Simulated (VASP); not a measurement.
Runs of VASP 6.6.1 on HfO2. The structure is that of space group Fm-3m (No. 225), or close to it. The cells are those of the table. 

```csv
task,cell,gap on the mesh (eV),pressure (GPa)
relaxation of cell and atoms,"relaxed to 12 GPa from a = 3.566 Å, angles 60.0°, 3 atoms",3.85,12.0
single point,"a = 3.529 Å, angles 60.0°, 3 atoms",3.79,(a)
single point,"a = 3.517 Å, angles 60.0°, 3 atoms",(b),7.7
relaxation of cell and atoms,"relaxed to 9 GPa from a = 3.566 Å, angles 60.0°, 3 atoms",3.83,9.0
```

Alike in all rows: level PBEsol; potentials or basis VASP PAW PBE potentials, release 64 (Hf_pv, O); no spin polarisation; k mesh 8 × 8 × 8; cutoff (eV) 600; smearing gaussian 0.01 eV.

Question: Estimate the missing entries.

Answer: (a) 4.8; (b) 3.82.

Caveats: the PAW data sets were made with another functional, which shifts forces and pressure a little; spin-orbit coupling is left out, which moves the levels of the heavy elements; the cell is relaxed towards a set pressure, so the run minimises the enthalpy, not the energy (at least some runs); the cell stands under pressure (at least some runs).

A k mesh can miss the band edges, and the runs leave out spin-orbit coupling on Hf.

Wall times with 3 atoms in the input: PBEsol single point (2 runs), 14 to 17 s each; PBEsol cell relaxation (2 runs), 59 to 69 s each. They ran on one MPI rank of AMD EPYC 7R13 (Zen 3). Launch command: `mpirun -np 1 vasp_std > vasp.out`. This isn't a like-for-like benchmark. The hosts were shared, so the times are rough.
